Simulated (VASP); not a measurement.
# CsCl in VASP: notebook

Runs on CsCl. Level: PBEsol. Tasks: single point.

Everything below comes from runs of VASP 6.6.1. Logs are shortened: lines on timing, memory, paths and dates and some standing lists are left out, and cuts for length are marked.

## Step 1: The cell of the first run

It takes space group R3m (No. 160, trigonal). The conventional cell has a = 5.749 Å, b = 5.749 Å, c = 7.041 Å, α = 90.00°, β = 90.00°, γ = 120.00°. Cs (site symmetry 3m) has 8 Cl at 3.50 to 3.54 Å and 6 Cs at 4.07 Å within 4.6 Å. Cl (site symmetry 3m) has 8 Cs at 3.50 to 3.54 Å and 6 Cl at 4.07 Å within 4.6 Å.

## Step 2: Single point, PBEsol (atom 1 moved by [-0.01, -0.01, -0.01] A)

INCAR reads:

```
  ALGO = Normal
  EDIFF = 1E-6
  ENCUT = 500
  GGA = PS
  GGA_COMPAT = F
  ISIF = 2
  ISMEAR = 0
  LASPH = T
  LCHARG = F
  LREAL = F
  LWAVE = F
  NBANDS = 15
  NELM = 120
  PREC = Accurate
  SIGMA = 0.01
```

KPOINTS reads:

```
k-points
0
Gamma
  6 6 6
```

POSCAR reads:

```
CsCl
1.0
    4.0653446562      0.0000000000      0.0000000000
    0.0000000000      4.0653446562      0.0000000000
    0.0000000000      0.0000000000      4.0653446562
Cs Cl
1 1
Direct
   -0.0024598160     -0.0024598160     -0.0024598160
    0.5000000000      0.5000000000      0.5000000000
```

Potentials or basis: VASP PAW PBE potentials, release 64 (Cs_sv, Cl).

On the command line:

```sh
$ cat potpaw_PBE.64/Cs_sv/POTCAR potpaw_PBE.64/Cl/POTCAR > POTCAR
$ mpirun -np 1 vasp_std > vasp.out
```

OUTCAR:

```text
EDIFF = 1E-6
   ENCUT = 500
   GGA = PS
   ISIF = 2
   ISMEAR = 0
   LASPH = T
   LREAL = F
   NELM = 120
   PREC = Accurate

 ion  position               nearest neighbor table
   1  0.998  0.998  0.998-
   2  0.500  0.500  0.500-

  LATTYP: Found a simple cubic cell.
 ALAT       =     4.0653446562

  Lattice vectors:

 A1 = (   4.0653446562,   0.0000000000,   0.0000000000)
 A2 = (   0.0000000000,   4.0653446562,   0.0000000000)
 A3 = (   0.0000000000,   0.0000000000,   4.0653446562)

Analysis of symmetry for initial positions (statically):
=====================================================================
 Subroutine PRICEL returns:
 Original cell was already a primitive cell.

 Routine SETGRP: Setting up the symmetry group for a
 simple cubic supercell.

 Subroutine GETGRP returns: Found  6 space group operations
 (whereof  6 operations were pure point group operations)
 out of a pool of 48 trial point group operations.

The static configuration has the point symmetry C_3v.

Analysis of symmetry for dynamics (positions and initial velocities):
=====================================================================
 Subroutine PRICEL returns:
 Original cell was already a primitive cell.

 Routine SETGRP: Setting up the symmetry group for a
 simple cubic supercell.

 Subroutine GETGRP returns: Found  6 space group operations
 (whereof  6 operations were pure point group operations)
 out of a pool of 48 trial point group operations.

The dynamic configuration has the point symmetry C_3v.

 Subroutine INISYM returns: Found  6 space group operations
 (whereof  6 operations are pure point group operations),
 and found     1 'primitive' translations

----------------------------------------------------------------------------------------

                                     Primitive cell

  volume of cell :      67.1881

  direct lattice vectors                    reciprocal lattice vectors
     4.065344656  0.000000000  0.000000000     0.245981604  0.000000000  0.000000000
     0.000000000  4.065344656  0.000000000     0.000000000  0.245981604  0.000000000
     0.000000000  0.000000000  4.065344656     0.000000000  0.000000000  0.245981604

  length of vectors
     4.065344656  4.065344656  4.065344656     0.245981604  0.245981604  0.245981604

  position of ions in fractional coordinates (direct lattice)
     0.997540184  0.997540184  0.997540184
     0.500000000  0.500000000  0.500000000

  ion indices of the primitive-cell ions
   primitive index   ion index
                 1           1
                 2           2

----------------------------------------------------------------------------------------

 KPOINTS: k-points

Automatic generation of k-mesh.
 Grid dimensions read from file:
 generate k-points for:    6    6    6

 Generating k-lattice:

  Cartesian coordinates                     Fractional coordinates (reciprocal lattice)
     0.040996934  0.000000000  0.000000000     0.166666667  0.000000000  0.000000000
     0.000000000  0.040996934  0.000000000     0.000000000  0.166666667  0.000000000
     0.000000000  0.000000000  0.040996934     0.000000000  0.000000000  0.166666667

  Length of vectors
     0.040996934  0.040996934  0.040996934

  Shift w.r.t. Gamma in fractional coordinates (k-lattice)
     0.000000000  0.000000000  0.000000000

 Subroutine IBZKPT returns following result:
 ===========================================

 Found     32 irreducible k-points:

 Following reciprocal coordinates:
            Coordinates               Weight
  0.000000  0.000000  0.000000      1.000000
  0.166667  0.000000  0.000000      6.000000
  0.333333  0.000000  0.000000      6.000000
  0.500000  0.000000  0.000000      3.000000
  0.166667  0.166667  0.000000      6.000000
 -0.166667  0.166667  0.000000      6.000000
[... 16 lines left out ...]
 -0.166667  0.333333  0.333333      6.000000
  0.500000  0.333333  0.166667     12.000000
 [... further k-points ...]
   k-points           NKPTS =     32   k-points in BZ     NKDIM =     32   number of bands    NBANDS=     15
   number of dos      NEDOS =    301   number of ions     NIONS =      2
   total plane-waves  NPLWV =  27000
   dimension x,y,z NGX =    30 NGY =   30 NGZ =   30
   dimension x,y,z NGXF=    60 NGYF=   60 NGZF=   60
   ions per type =               1   1
   NGX,Y,Z   is equivalent  to a cutoff of  12.27, 12.27, 12.27 a.u.
   NGXF,Y,Z  is equivalent  to a cutoff of  24.54, 24.54, 24.54 a.u.
 SYSTEM =  unknown system
   PREC   = accura    normal or accurate (medium, high low for compatibility)
   ISTART =      0    job   : 0-new  1-cont  2-samecut
   ICHARG =      2    charge: 1-file 2-atom 10-const
   ISPIN  =      1    spin polarized calculation?
   LNONCOLLINEAR =      F non collinear calculations
   LSORBIT =      F    spin-orbit coupling
   LASPH  =      T    aspherical Exc in radial PAW
   ENCUT  =  500.0 eV  36.75 Ry    6.06 a.u.   7.41  7.41  7.41*2*pi/ulx,y,z
   NELM   =    120;   NELMIN=  2; NELMDL= -5     # of ELM steps
   EDIFF  = 0.1E-05   stopping-criterion for ELM
   LREAL  =      F    real-space projection
   EDIFFG = 0.1E-04   stopping-criterion for IOM
   NSW    =      0    number of steps for IOM
   IBRION =     -1    ionic relax: 0-MD 1-quasi-New 2-CG
   NFREE  =      0    steps in history (QN), initial steepest desc. (CG)
   ISIF   =      2    stress and relaxation
   ISYM   =      2    0-nonsym 1-usesym 2-fastsym
   POTIM  = 0.5000    time-step for ionic-motion
   TEBEG  =    0.0;   TEEND  =   0.0 temperature during run
   PSTRESS=    0.0 pullay stress
   NELECT =      16.0000    total number of electrons
   NUPDOWN=      -1.0000    fix difference up-down
   EMIN   =  10.00;   EMAX   =-10.00  energy-range for DOS
   EFERMI =   0.00;   METHOD = LEGACY
   ISMEAR =     0;   SIGMA  =   0.01  broadening in eV -4-tet -1-fermi 0-gaus
   EFERMI_NEDOS =   21; number of points for ismear=-14 and -15
   IALGO  =     38    algorithm
   IMIX   =      4    mixing-type and parameters
     AMIX     =   0.40;   BMIX     =  1.00
     AMIX_MAG =   1.60;   BMIX_MAG =  1.00
  volume/ion in A,a.u.               =      33.59       226.70
  Fermi-wavevector in a.u.,A,eV,Ry     =   1.014731  1.917563 14.009624  1.029678
  Thomas-Fermi vector in A             =   2.147975
   LORBIT       =      0    0 simple, 1 ext, 2 COOP (PROOUT), +10 PAW based schemes
   GGA     = PS    functional components
   LHFCALC =     F    Hartree Fock is set to
   AEXX    =    0.0000 exact exchange contribution
   IVDW    =     0    specifies the selected vdW correction
   LEPSILON=     F    determine dielectric tensor
   LRPA    =     F    only Hartree local field effects (RPA)
 non-spin polarized calculation
 Gauss-broadening in eV      SIGMA  =   0.01
  energy-cutoff  :      500.00
  volume of cell :       67.19
 maximum number of plane-waves:      1743
 NGX is ok and might be reduce to    30
   NGX = 15   NGY = 15   NGZ = 15

 number of electron      16.0000006 magnetization

 Free energy of the ion-electron system (eV)
  ---------------------------------------------------
  ext. energy  EPLUGINS =         0.00000000
  ---------------------------------------------------
  free energy    TOTEN  =        -6.84478588 eV

  energy without entropy =       -6.84478588  energy(sigma->0) =       -6.84478588

 E-fermi :  -0.0383     XC(G=0):  -8.6739

 val. band max:       -0.1814893210   @ k =   0.0000   0.0000   0.0000
 cond. band min:       5.0296622392   @ k =   0.0000   0.0000   0.0000
 fundamental gap:      5.2111515602
 Fermi energy:        -0.0383046011

 k-point     1 :       0.0000    0.0000    0.0000
  band No.  band energies     occupation
      1     -19.5057      2.00000
      2     -12.3984      2.00000
      3      -5.9447      2.00000
      4      -5.9447      2.00000
      5      -5.9447      2.00000
      6      -0.1817      2.00000
      7      -0.1817      2.00000
      8      -0.1815      2.00000
      9       5.0297      0.00000
     10       5.0297      0.00000
     11       5.0562      0.00000
     12       9.9632      0.00000
     13       9.9635      0.00000
     14       9.9635      0.00000
     15      13.1045      0.00000

 k-point     2 :       0.1667    0.0000    0.0000
  band No.  band energies     occupation
      1     -19.4812      2.00000
      2     -12.4129      2.00000
      3      -6.1092      2.00000
      4      -5.9033      2.00000
      5      -5.9032      2.00000
      6      -0.5739      2.00000
      7      -0.2508      2.00000
      8      -0.2506      2.00000
      9       5.2258      0.00000
     10       5.6465      0.00000
     11       5.8126      0.00000
     12       9.7339      0.00000
     13       9.7339      0.00000
     14      10.1342      0.00000
     15      11.5502      0.00000

 k-point     3 :       0.3333    0.0000    0.0000
  band No.  band energies     occupation
      1     -19.4312      2.00000
      2     -12.4461      2.00000
      3      -6.3968      2.00000
      4      -5.8171      2.00000
      5      -5.8170      2.00000
      6      -1.2129      2.00000
      7      -0.3954      2.00000
      8      -0.3954      2.00000
      9       5.7423      0.00000
     10       6.8446      0.00000
     11       7.6191      0.00000
     12       9.4777      0.00000
     13       9.4820      0.00000
     14       9.7444      0.00000
     15      10.5667      0.00000
[... 343 lines left out ...]
 k-point    23 :      -0.1667    0.3333    0.3333
  band No.  band energies     occupation
      1     -19.3455      2.00000
      2     -12.3459      2.00000
      3      -6.5713      2.00000
      4      -6.4564      2.00000
      5      -5.9860      2.00000
      6      -0.9284      2.00000
      7      -0.7097      2.00000
      8      -0.5081      2.00000
      9       6.7769      0.00000
     10       6.8827      0.00000
     11       8.0997      0.00000
     12       8.3113      0.00000
     13       8.9145      0.00000
     14       9.5378      0.00000
     15      12.4347      0.00000

 k-point    24 :       0.5000    0.3333    0.1667
  band No.  band energies     occupation
      1     -19.3237      2.00000
      2     -12.3205      2.00000
      3      -6.7192      2.00000
      4      -6.5457      2.00000
      5      -5.9483      2.00000
      6      -0.8989      2.00000
      7      -0.8747      2.00000
      8      -0.4518      2.00000
      9       6.5797      0.00000
     10       6.6679      0.00000
     11       8.0548      0.00000
     12       8.1108      0.00000
     13       9.5746      0.00000
     14      10.9997      0.00000
     15      12.6443      0.00000

 [... further k-points ...]
[... 5 lines left out ...]
  --------------------------------------------------------------------------------------
  -------------------------------------------------------------------------------------
  Total        0.0355191      0.0355191      0.0355191      0.0005464      0.0005464      0.0005464
  in kB        0.8469935      0.8469935      0.8469935      0.0130287      0.0130287      0.0130287
  external PRESSURE =       0.8469935 kB  Pullay stress =       0.0000000 kB

 VOLUME and BASIS-vectors are now :
 -----------------------------------------------------------------------------
  energy-cutoff  :      500.00
  volume of cell :       67.19
      direct lattice vectors                 reciprocal lattice vectors
     4.065344656  0.000000000  0.000000000     0.245981604  0.000000000  0.000000000
     0.000000000  4.065344656  0.000000000     0.000000000  0.245981604  0.000000000
     0.000000000  0.000000000  4.065344656     0.000000000  0.000000000  0.245981604

 POSITION                                       TOTAL-FORCE (eV/Angst)
 -----------------------------------------------------------------------------------
      4.05534      4.05534      4.05534         0.009376      0.009376      0.009376
      2.03267      2.03267      2.03267        -0.009376     -0.009376     -0.009376
 -----------------------------------------------------------------------------------
    total drift:                                0.000240      0.000240      0.000240

  FREE ENERGIE OF THE ION-ELECTRON SYSTEM (eV)
  ---------------------------------------------------
  free  energy   TOTEN  =        -6.8447858764 eV

  energy  without entropy=       -6.8447858764  energy(sigma->0) =       -6.84478588
```

It took 20 s on 1 thread of Intel Xeon Platinum 8259CL at 2.50GHz (Skylake/Cascade Lake), shared host; peak memory 0.18 GiB.

What came out:

```yaml
Free_energy: -6.8448 eV
Pressure: 0.1 GPa
Largest_force: 0.016 eV/Å
Band_gap_on_the_k_mesh: 5.21 eV, direct
```

Forces in eV/Å, atoms in the order of the input:
```
Cs   0.009  0.009  0.009
Cl  -0.009 -0.009 -0.009
```

Caveat: the cell differs from its parent crystal (atom 1 moved by [-0.01, -0.01, -0.01] A); the PAW data sets were made with another functional, which shifts forces and pressure a little; spin-orbit coupling is left out, which moves the levels of the heavy elements. A k mesh can miss the band edges.

## Step 3: Single point, PBEsol (z stretched by -0.5 %, x and y held)

INCAR reads:

```
SYSTEM = CsCl
ALGO = Normal ; EDIFF = 1E-6
ENCUT = 500 ; GGA = PS
GGA_COMPAT = .FALSE. ; ISIF = 2
ISMEAR = 0 ; LASPH = .TRUE.
LCHARG = .FALSE. ; LREAL = .FALSE.
LWAVE = .FALSE. ; NBANDS = 15
NELM = 120 ; PREC = Accurate
SIGMA = 0.01
```

KPOINTS reads:

```
k-points
0
G
  6 6 6
  0 0 0
```

POSCAR reads:

```
CsCl
1.0
    4.0653446562      0.0000000000      0.0000000000
    0.0000000000      4.0653446562      0.0000000000
    0.0000000000      0.0000000000      4.0450179329
Cs Cl
1 1
Direct
    0.0000000000      0.0000000000      0.0000000000
    0.5000000000      0.5000000000      0.5000000000
```

Potentials or basis: VASP PAW PBE potentials, release 64 (Cs_sv, Cl).

On the command line:

```sh
$ cat potpaw_PBE.64/Cs_sv/POTCAR potpaw_PBE.64/Cl/POTCAR > POTCAR
$ mpirun -np 1 vasp_std > vasp.out
```

It took 25 s on 1 thread of Intel Xeon Platinum 8259CL at 2.50GHz (Skylake/Cascade Lake), shared host; peak memory 0.18 GiB.

It converged, with:

| Item | Value |
| --- | --- |
| Free energy | -6.8444 eV |
| Pressure | 0.2 GPa |
| Band gap on the k mesh | 5.19 eV, direct |

Stress tensor (GPa, compression positive):
```
0.13 0.00 0.00
0.00 0.13 0.00
0.00 0.00 0.28
```

Levels at points of the mesh, in eV from the valence-band top:
```
           k point  band 6  band 7  band 8  band 9  band 10  band 11
(0.00, 0.00, 0.00)   -0.02   -0.02    0.00    5.19     5.20     5.25
(0.50, 0.00, 0.00)   -1.33   -0.32   -0.29    6.30     7.69     8.99
(0.50, 0.50, 0.00)   -0.45   -0.45   -0.09    5.82     5.93     7.97
(0.00, 0.00, 0.50)   -1.33   -0.31   -0.31    6.32     7.73     9.01
(0.50, 0.00, 0.50)   -0.46   -0.45   -0.10    5.84     5.89     7.90
(0.50, 0.50, 0.50)   -1.28   -1.27   -1.27    8.59     8.59     8.64
```

Caveat: the cell differs from its parent crystal (z stretched by -0.5 %, x and y held); the PAW data sets were made with another functional, which shifts forces and pressure a little; spin-orbit coupling is left out, which moves the levels of the heavy elements.
